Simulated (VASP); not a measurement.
Al14ZnO24 (a cell with a defect): relaxation of the atoms with PBE

System: Al14ZnO24 (a cell with a defect).

```
CELL_PARAMETERS angstrom
2.40394 1.38792 4.37421
-4.80788 2.77583 8.74841
0.00000 -5.55167 8.74841
ATOMIC_POSITIONS crystal
Zn 0.85210 0.42605 0.42605
Al 0.14824 0.07293 0.07451
Al 0.35211 0.17606 0.17606
Al 0.64252 0.32932 0.81485
Al 0.84127 0.43017 0.92399
Al 0.14789 0.07394 0.57394
Al 0.35211 0.17606 0.67606
Al 0.65538 0.81827 0.32430
Al 0.85255 0.92637 0.42516
Al 0.14789 0.57394 0.07394
Al 0.35211 0.67606 0.17606
Al 0.65143 0.82504 0.82211
Al 0.86108 0.92212 0.92385
Al 0.14789 0.57394 0.57394
Al 0.35361 0.67236 0.67962
O 0.44934 0.02108 0.37828
O 0.94385 0.12500 0.27807
O 0.05615 0.37500 0.22193
O 0.75287 0.21281 0.03371
O 0.25000 0.27807 0.47193
O 0.55615 0.47193 0.12500
O 0.44442 0.02089 0.88213
O 0.93890 0.12546 0.78353
O 0.04864 0.37214 0.72784
O 0.75000 0.22193 0.52807
O 0.24973 0.28248 0.95942
O 0.55615 0.47193 0.62500
O 0.44385 0.52807 0.37500
O 0.94385 0.62500 0.27807
O 0.05520 0.87483 0.22397
O 0.75235 0.71403 0.03352
O 0.24818 0.78936 0.46631
O 0.56668 0.97497 0.11748
O 0.43664 0.52374 0.88198
O 0.93016 0.63137 0.77578
O 0.05821 0.86652 0.72964
O 0.75247 0.71470 0.53525
O 0.25404 0.79686 0.95683
O 0.55975 0.96354 0.62530
```

```yaml
Program: VASP 6.6.1
Task: relaxation of the atoms
Functional: PBE
Potentials_or_basis: VASP PAW PBE potentials, release 64 (Zn, Al, O)
Cutoff: 520 eV
k_mesh: 1 × 1 × 1
Occupations: fermi-dirac, width 0.01 eV
Spin: no spin polarisation
Dipole_correction: no
Charge: -4
Further_INCAR_settings: LREAL = Auto; ALGO = Normal; EDIFF = 1e-07; IBRION = 2; EDIFFG = -0.02; NSW = 90; NELECT = 202.0
```

* Energy gained by relaxing: 136.9 meV/atom
* Ionic steps: 24
* Largest force after relaxing: 0.019 eV/Å

Forces on the atoms (eV/Å):
```
Zn  -0.013 -0.002  0.008
Al  -0.001  0.009 -0.005
Al  -0.001  0.000 -0.002
Al   0.002  0.002  0.001
Al   0.010  0.001  0.004
Al  -0.008 -0.005 -0.011
Al  -0.009 -0.001 -0.003
Al  -0.005  0.002  0.001
Al   0.001 -0.008  0.004
Al   0.004 -0.005 -0.008
Al  -0.002  0.001  0.006
Al  -0.009  0.004 -0.004
Al  -0.011  0.005 -0.002
Al   0.012 -0.007  0.003
Al   0.013  0.002 -0.005
O    0.007  0.002 -0.001
O    0.001  0.000  0.006
O   -0.012  0.008  0.013
O    0.002  0.001  0.002
O    0.007 -0.002  0.000
O   -0.002  0.004  0.002
O    0.005 -0.005  0.007
O    0.004 -0.003 -0.013
O    0.001  0.001 -0.001
O    0.006  0.009 -0.006
O   -0.001 -0.004  0.004
O    0.000  0.001  0.001
O   -0.008  0.005  0.005
O   -0.001 -0.004 -0.007
O    0.007 -0.005 -0.001
O    0.002  0.002  0.001
O   -0.009 -0.005  0.005
O    0.006  0.004  0.001
O    0.000 -0.002  0.004
O    0.001  0.000  0.002
O   -0.001 -0.002 -0.001
O   -0.003  0.002  0.006
O    0.004 -0.006 -0.010
O    0.004  0.001 -0.003
```

The path:
| step | energy change (eV) | largest force (eV/Å) | pressure (GPa) |
| --- | --- | --- | --- |
| 1 | 0.0000 | 6.0367 | 24.95 |
| 2 | -1.0333 | 7.6958 | 32.82 |
| 3 | -4.5141 | 1.6558 | 26.43 |
| 4 | -5.0680 | 1.0361 | 26.98 |
| 5 | -5.0696 | 1.0174 | 26.93 |
| 6 | -5.2301 | 0.7474 | 27.06 |
| 7 | -5.2322 | 0.8833 | 27.09 |
| 8 | -5.2796 | 0.9192 | 27.34 |
| 9 | -5.2846 | 0.4964 | 27.27 |
| 10 | -5.3130 | 0.1941 | 27.34 |
| 11 | -5.3130 | 0.2030 | 27.34 |
| 12 | -5.3259 | 0.1829 | 27.30 |
| 13 | -5.3261 | 0.2123 | 27.30 |
| 14 | -5.3332 | 0.1210 | 27.28 |
| 15 | -5.3333 | 0.1536 | 27.28 |
| 16 | -5.3369 | 0.0942 | 27.26 |
| 17 | -5.3369 | 0.1034 | 27.26 |
| 18 | -5.3387 | 0.0502 | 27.24 |
| 19 | -5.3387 | 0.0682 | 27.23 |
| 20 | -5.3396 | 0.0407 | 27.25 |
| 21 | -5.3396 | 0.0412 | 27.25 |
| 22 | -5.3400 | 0.0263 | 27.26 |
| 23 | -5.3400 | 0.0245 | 27.25 |
| 24 | -5.3402 | 0.0192 | 27.27 |

Final structure:
```yaml
crystal:
  lattice:
    - [2.40394, 1.38792, 4.37421]
    - [-4.80788, 2.77583, 8.74841]
    - [0.00000, -5.55167, 8.74841]
  atoms:
    - { symbol: Zn, position: [0.85124, 0.41244, 0.41918] }
    - { symbol: Al, position: [0.14590, 0.07021, 0.07701] }
    - { symbol: Al, position: [0.32123, 0.18225, 0.18270] }
    - { symbol: Al, position: [0.64695, 0.32465, 0.82301] }
    - { symbol: Al, position: [0.84440, 0.42542, 0.93114] }
    - { symbol: Al, position: [0.15167, 0.07773, 0.57385] }
    - { symbol: Al, position: [0.35887, 0.18571, 0.65525] }
    - { symbol: Al, position: [0.65845, 0.82567, 0.31936] }
    - { symbol: Al, position: [0.85720, 0.93503, 0.42011] }
    - { symbol: Al, position: [0.15568, 0.57383, 0.07552] }
    - { symbol: Al, position: [0.37003, 0.65010, 0.19170] }
    - { symbol: Al, position: [0.63895, 0.82587, 0.82731] }
    - { symbol: Al, position: [0.84854, 0.92772, 0.92449] }
    - { symbol: Al, position: [0.14614, 0.57332, 0.57820] }
    - { symbol: Al, position: [0.35128, 0.67539, 0.67651] }
    - { symbol: O, position: [0.45091, 0.02193, 0.37746] }
    - { symbol: O, position: [0.97727, 0.11461, 0.26476] }
    - { symbol: O, position: [0.09524, 0.37853, 0.20030] }
    - { symbol: O, position: [0.74709, 0.21450, 0.03480] }
    - { symbol: O, position: [0.24701, 0.26463, 0.48250] }
    - { symbol: O, position: [0.55349, 0.49530, 0.10149] }
    - { symbol: O, position: [0.44157, 0.02019, 0.88286] }
    - { symbol: O, position: [0.94073, 0.12439, 0.78619] }
    - { symbol: O, position: [0.05012, 0.37165, 0.72841] }
    - { symbol: O, position: [0.75601, 0.18782, 0.56191] }
    - { symbol: O, position: [0.25169, 0.28335, 0.95982] }
    - { symbol: O, position: [0.52625, 0.48149, 0.63605] }
    - { symbol: O, position: [0.40529, 0.53826, 0.38936] }
    - { symbol: O, position: [0.95009, 0.64269, 0.26052] }
    - { symbol: O, position: [0.06293, 0.86790, 0.22563] }
    - { symbol: O, position: [0.74736, 0.71637, 0.03533] }
    - { symbol: O, position: [0.25008, 0.79032, 0.46687] }
    - { symbol: O, position: [0.56938, 0.97405, 0.11815] }
    - { symbol: O, position: [0.44430, 0.52589, 0.87453] }
    - { symbol: O, position: [0.93299, 0.63235, 0.77441] }
    - { symbol: O, position: [0.05551, 0.86767, 0.72860] }
    - { symbol: O, position: [0.74672, 0.71599, 0.53658] }
    - { symbol: O, position: [0.24589, 0.79305, 0.95261] }
    - { symbol: O, position: [0.56134, 0.96602, 0.62403] }
```

Levels at points of the mesh, in eV from the Fermi level:
| k point | band 97 | band 98 | band 99 | band 100 | band 101 | band 102 | band 103 | band 104 | band 105 | band 106 |
| --- | --- | --- | --- | --- | --- | --- | --- | --- | --- | --- |
| (0.00, 0.00, 0.00) | -1.05 | -0.99 | -0.89 | -0.70 | -0.28 | 4.18 | 7.07 | 7.21 | 7.26 | 7.41 |

Wall time 28 min on 1 thread of Oxide Virtual Turin-like Processor (shared host), peak memory 0.55 GiB.

Caveat: the k points lie up to 1.22 Å⁻¹ apart, too coarse for converged energies, forces and pressures; the cell carries a net charge on a neutralising background, which shifts energy and pressure; the cell is charged against a uniform background, so pressure and absolute levels hang on convention.
